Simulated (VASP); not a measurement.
Input of a VASP 6.6.1 run:

INCAR

```
PREC     = Accurate       # precision mode
ENCUT    = 520            # plane-wave cutoff, eV
EDIFF    = 1E-6           # SCF threshold, eV
ISMEAR   = 0              # smearing method
SIGMA    = 0.1            # smearing width, eV
LREAL    = False          # projectors in reciprocal space
LASPH    = True           # aspherical terms in the spheres
NELM     = 80             # most SCF steps
ALGO     = Normal         # electronic algorithm
ISIF     = 2              # what is computed and relaxed
LWAVE    = False          # write WAVECAR
LCHARG   = False          # write CHGCAR
GGA      = PE             # functional
NBANDS   = 30             # bands
```

The input KPOINTS:

```
regular mesh
0
Gamma
  8 8 8
```

File POSCAR:

```
Ag
1.0
    0.0000000000      3.9340860165      3.9340860165
    3.9340860165      0.0000000000      3.9340860165
    3.9340860165      3.9340860165      0.0000000000
Ag
4
Direct
    0.6250000000      0.6250000000      0.6250000000
    0.1250000000      0.6250000000      0.6250000000
    0.6250000000      0.6250000000      0.1250000000
    0.6250000000      0.1250000000      0.6250000000
```

Potentials or basis: VASP PAW PBE potentials, release 64 (Ag).

The run is started by

```console
$ cat potpaw_PBE.64/Ag/POTCAR > POTCAR
$ mpirun -np 1 vasp_std > vasp.out
```

Problem. Estimate the band gap on the k mesh.

Solution. Zero (band 22 reaches 3.87 eV, above the bottom of band 23 at 2.79 eV).

Problem. Estimate the pressure.

Solution. 0.0 GPa.

The PBE single point behind this (4 atoms in its input) took 72 s (wall time) on one MPI rank of Intel Xeon 6975P-C (Granite Rapids). The host was shared, so the time is rough.
